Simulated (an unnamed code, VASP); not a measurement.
# MgSi4N in VASP and in the unnamed code

```xyz
6
Lattice="0.0000 3.5352 3.5352 3.5352 0.0000 3.5352 3.5352 3.5352 0.0000" Properties=species:S:1:pos:R:3 pbc="T T T"
Mg    1.7676    1.7676    1.7676
Si    2.6468    4.4237    2.6468
Si    4.4237    4.4237    4.4237
Si    4.4237    2.6468    2.6468
Si    2.6468    2.6468    4.4237
N     0.0000    0.0000    0.0000
```

Alike in both runs: task relaxation of cell and atoms; functional PBE; k mesh 10 × 10 × 10; occupations gaussian, width 0.1 eV; collinear spin.

```csv
,VASP,unnamed code
version,VASP 6.6.1,unnamed code
potentials or method,"VASP PAW PBE potentials, release 64 (Mg, Si, N)","scalar-relativistic, plane waves, PAW"
plane-wave cutoff (eV),600,420
valence electrons in the cell,23,31
```

```tsv
	VASP	unnamed code	unnamed code less VASP
gap on the k mesh at the Fermi level, each at its own relaxed structure (eV)	none	none	-
net moment per atom (μB)	0.04	0.05	+0.004
size of the moment on the site where the two differ most (μB)	0.18	0.27	+0.091
relaxed volume (Å³/atom)	14.57	14.61	+0.037
relaxed length of the cell vector where the two differ most in proportion (Å)	4.982	4.986	+0.0042
```

Site moments also hang on the region over which each program counts them. A gap of «none» marks a metal or a gap that the smearing closes. VASP's potentials hold 23 valence electrons a cell and the unnamed code's 31, so a difference there can come from the potentials and not from the codes.

Run times:

|  | VASP | unnamed code |
| --- | --- | --- |
| wall time | not given | 137 s |
| run on | 1 core | 1 thread |
| processor | Intel Xeon 8259CL | Arm Neoverse V2 |
| launch command | `mpirun -np 1 vasp_std > vasp.out` | `dft run input.yaml --threads 1 --pin off --max-ram 2560MiB --backend cpu --events-out ev --progress --plain --runs-dir out` |

Each time is that of a single run on a host shared with other jobs, which can slow it. The unnamed code's time covers its whole relaxation, of 4 steps. The unnamed code was a development build.
